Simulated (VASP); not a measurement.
Wanted: the native input for a VASP 6.6.1 run.

```
Task                   : single point
Functional             : PBE
Potentials or basis    : VASP PAW PBE potentials, release 64 (Ba_sv, O)
Cutoff                 : 600 eV
k mesh                 : 8 × 8 × 8
Occupations            : fermi-dirac, width 0.05 eV
Spin                   : no spin polarisation
Dipole correction      : no
Further INCAR settings : ALGO = Normal; EDIFF = 1e-06; NBANDS = 15
```

The structure of BaO lies in POSCAR:

```
BaO
1.0
    0.0000000000      2.6938617990      2.6938617990
    2.6938617990      0.0000000000      2.6938617990
    2.6938617990      2.6938617990      0.0000000000
Ba O
1 1
Direct
    0.0000000000      0.0000000000      0.0000000000
    0.5000000000      0.5000000000      0.5000000000
```

These files were run (other wordings do the same):

INCAR

```
SYSTEM = BaO
PREC = Accurate ; ENCUT = 600
EDIFF = 1E-6 ; ISMEAR = -1
SIGMA = 0.05 ; LREAL = .FALSE.
LASPH = .TRUE. ; NELM = 120
ALGO = Normal ; ISIF = 2
LWAVE = .FALSE. ; LCHARG = .FALSE.
GGA = PE ; NBANDS = 15
GGA_COMPAT = .FALSE.
```

KPOINTS

```
regular mesh
0
G
  8 8 8
  0 0 0
```

Potentials or basis: VASP PAW PBE potentials, release 64 (Ba_sv, O).

Command:

```bash
$ cat potpaw_PBE.64/Ba_sv/POTCAR potpaw_PBE.64/O/POTCAR > POTCAR
$ mpirun -np 1 vasp_std > vasp.out
```

Results of the run:

* Pressure: 11.2 GPa
* Band gap on the k mesh: 1.65 eV

Caveat: the cell stands under pressure; spin-orbit coupling is left out, which moves the levels of the heavy elements.

Run time: 19 s on 1 thread of Intel(R) Xeon(R) Platinum 8259CL CPU @ 2.50GHz (Skylake/Cascade Lake), on a shared host, peak memory 0.18 GiB.
